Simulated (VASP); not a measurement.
B2Te:

```
CELL_PARAMETERS angstrom
0.00000 2.82056 2.82056
2.82056 0.00000 2.82056
2.82056 2.82056 0.00000
ATOMIC_POSITIONS crystal
B 0.25000 0.25000 0.25000
B 0.75000 0.75000 0.75000
Te 0.00000 0.00000 0.00000
```

- Program: VASP 6.6.1
- Task: relaxation of cell and atoms
- Functional: PBE
- Potentials or basis: VASP PAW PBE potentials, release 64 (B, Te)
- Cutoff: 500 eV
- k mesh: 6 × 6 × 6
- Occupations: gaussian, width 0.1 eV
- Spin: no spin polarisation

At the start: pressure 6.8 GPa; volume 14.96 Å³/atom.

**Question.** Where does the relaxation end?

**Answer.** Over 3 steps the energy falls by 25.8 meV/atom and the volume is 16.22 Å³/atom (+8.5 %); space group Fm-3m (No. 225, to 0.1 Å) before and after.

The path:
```
step  energy change (eV)  largest force (eV/Å)  pressure (GPa)  volume (Å³)
   1              0.0000                0.0000            6.83        44.88
   2             -0.0763                0.0000           -0.73        49.15
   3             -0.0774                0.0000            0.00        48.67
```

Final structure:
```cif
data_structure
_symmetry_space_group_name_H-M 'P 1'
_symmetry_Int_Tables_number 1
_cell_length_a 4.0982
_cell_length_b 4.0982
_cell_length_c 4.0982
_cell_angle_alpha 60.000
_cell_angle_beta 60.000
_cell_angle_gamma 60.000
_cell_volume 48.67
loop_
_atom_site_label
_atom_site_type_symbol
_atom_site_fract_x
_atom_site_fract_y
_atom_site_fract_z
_atom_site_occupancy
B1 B 0.25000 0.25000 0.25000 1
B2 B 0.75000 0.75000 0.75000 1
Te1 Te 0.00000 0.00000 0.00000 1
```

The PBE cell relaxation behind this (3 atoms in its input) took 46 s of wall time on one MPI rank of Intel Xeon 8259CL. Launch command: `mpirun -np 1 vasp_std > vasp.out`. The host was shared with other jobs.
